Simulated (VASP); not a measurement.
Wanted: the native input for a VASP 6.6.1 run.

```yaml
Task: electric field gradients
Functional: PBEsol
Potentials_or_basis: VASP PAW PBE potentials, release 64 (Ge_d)
Cutoff: 520 eV
k_mesh: 11 × 11 × 11
Occupations: fermi-dirac, width 0.05 eV
Spin: no spin polarisation
Dipole_correction: no
Further_INCAR_settings: ALGO = Normal; EDIFF = 1e-08; NBANDS = 21
```

The structure of Ge lies in POSCAR:

```
Ge
1.0
    0.0000000000      2.7721946000      2.8287700000
    2.7721946000      0.0000000000      2.8287700000
    2.7721946000      2.7721946000      0.0000000000
Ge
2
Direct
    0.5000000000      0.5000000000      0.5000000000
    0.7500000000      0.7500000000      0.7500000000
```

This cell differs from its parent crystal: equal xx and yy strain of -2 %.

The input as run:

INCAR

```
ALGO = Normal
EDIFF = 1E-8
ENCUT = 520
GGA = PS
ISIF = 2
ISMEAR = -1
LASPH = True
LCHARG = False
LEFG = True
LREAL = False
LWAVE = False
NBANDS = 21
NELM = 80
PREC = Accurate
SIGMA = 0.05
```

KPOINTS

```
k-points
0
Gamma
  11 11 11
```

Potentials or basis: VASP PAW PBE potentials, release 64 (Ge_d).

The run is started by

```bash
$ cat potpaw_PBE.64/Ge_d/POTCAR > POTCAR
$ mpirun -np 1 vasp_std > vasp.out
```

It gave:

| Item | Value |
| --- | --- |
| Pressure | 3.7 GPa |
| Band gap on the k mesh | 0.20 eV (least direct gap 0.31 eV) |
| Largest electric field gradient by atom | Ge -0.27 V/Å² |

Caveat: the cell differs from its parent crystal (equal xx and yy strain of -2 %); the cell stands under pressure; without QUAD_EFG the Cq values of the log hold for a quadrupole moment of 1 mb, not for the nuclei; the PAW data sets were made with another functional, which shifts forces and pressure a little.

It took 100 s on 1 thread of Intel(R) Xeon(R) Platinum 8488C (Sapphire Rapids), on a shared host, peak memory 0.23 GiB.
